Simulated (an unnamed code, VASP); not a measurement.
InAs in VASP and in the unnamed code

```xyz
2
Lattice="0.0378 3.0240 3.0240 3.0618 0.0000 3.0618 3.0240 3.0240 0.0378" Properties=species:S:1:pos:R:3 pbc="T T T"
In    0.0000    0.0000    0.0000
As    4.5927    4.5360    4.5927
```

Change from the starting cell: strain +0.0250 x Voigt [0, 0, 0, 0, 1, 0], atoms carried along.

Alike in both runs: task single point; functional PBE; k mesh 14 × 14 × 14; occupations gaussian, width 0.15 eV; no spin polarisation.

```csv
,VASP,unnamed code
version,VASP 6.6.1,unnamed code
potentials or method,"VASP PAW PBE potentials, release 64 (In_d, As), cutoff 500 eV","scalar-relativistic, plane waves, PAW"
valence electrons in the cell,18,28
```

```tsv
	VASP	unnamed code	unnamed code less VASP
gap on the k mesh at the Fermi level (eV)	none	none	-
pressure (GPa)	4.0	3.9	-0.07
traceless stress, the component that is largest in VASP (GPa)	-1.60	-1.60	+0.005
rms of the force components (eV/Å)	0.129	0.128	-0.0007
```

Atom by atom the forces differ by 0.001 eV/Å (rms over components). A gap of «none» marks a metal or a gap that the smearing closes. VASP's potentials hold 18 valence electrons a cell and the unnamed code's 28, so a difference there can come from the potentials and not from the codes.

Cost of the runs:

|  | VASP | unnamed code |
| --- | --- | --- |
| wall time | not given | 38 s |
| run on | 1 core | 1 thread |
| processor | Intel Xeon 6975P-C | Intel Xeon at 2.7 GHz |
| launch command | `mpirun -np 1 vasp_std > vasp.out` | `dft run input.yaml --threads 1 --pin off --max-ram 2560MiB --backend cpu --events-out ev --progress --plain --runs-dir out` |

Each time is that of a single run on a shared host, so it is rough. A time includes anything else that the run computed. The unnamed code was a development build. These times show the scale of the cost.
